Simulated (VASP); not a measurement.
TiCo: single point with PBE

The system is TiCo.

```
Ti Co
1.0
     2.98611    0.00000    0.00000
     0.00000    2.98611    0.00000
     0.00000    0.00000    2.98611
Ti Co
1 1
Direct
  0.00000 0.00000 0.00000
  0.50000 0.50000 0.50000
```

```
Program                : VASP 6.6.1
Task                   : single point
Functional             : PBE
Potentials or basis    : VASP PAW PBE potentials, release 64 (Ti_sv, Co)
Cutoff                 : 520 eV
k mesh                 : 13 × 13 × 13
Occupations            : fermi-dirac, width 0.03 eV
Spin                   : no spin polarisation
Dipole correction      : no
Further INCAR settings : ALGO = Normal; EDIFF = 1e-06; NBANDS = 18
```

```
Pressure               : -2.9 GPa
Band gap on the k mesh : zero (an odd number of electrons rules out a gap without spin polarisation)
```

Levels at points of the mesh, in eV from the Fermi level:
```tsv
k point	band 7	band 8	band 9	band 10	band 11	band 12	band 13	band 14
(0.00, 0.00, 0.00)	-3.72	-1.43	-1.43	-1.43	0.78	0.78	2.70	2.70
```

Run time: 46 s on 1 thread of Intel Xeon 8259CL, on a shared host, peak memory 0.17 GiB.

Caveat: the run has no spin polarisation. Spin polarisation is off, so any magnetic state and its effect on volume and gap are missing.
